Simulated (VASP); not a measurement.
Se: single point with PBE

Se:

```
Se
1.0
     1.85747   -1.07241    3.03607
     0.00000    2.14483    3.03607
    -1.85747   -1.07241    3.03607
Se
2
Direct
  0.25000 0.25000 0.25000
  0.75000 0.75000 0.75000
```

This isn't the form of Se at room conditions, which is trigonal, of chains.

| Property | Result |
| --- | --- |
| Program | VASP 6.6.1 |
| Task | single point |
| Functional | PBE |
| Potentials or basis | VASP PAW PBE potentials, release 64 (Se) |
| Cutoff | 500 eV |
| k mesh | 13 × 13 × 13 |
| Occupations | fermi-dirac, width 0.08 eV |
| Spin | no spin polarisation |
| Dipole correction | no |
| Further INCAR settings | ALGO = Normal; EDIFF = 1e-06; NBANDS = 13 |

```json
{
  "Pressure": "26.1 GPa",
  "Band gap on the k mesh": "zero (bands 6 and 7 overlap by 4.75 eV)"
}
```

Levels at points of the mesh, in eV from the Fermi level:
```
           k point  band 3  band 4  band 5  band 6  band 7  band 8  band 9  band 10
(0.00, 0.00, 0.00)   -4.31   -4.30   -4.30    1.72    1.72    1.72    4.89     4.91
```

Wall time 63 s on 1 thread of Intel Xeon 8481C, on a shared host, peak memory 0.22 GiB.

Caveat: the cell stands under pressure.
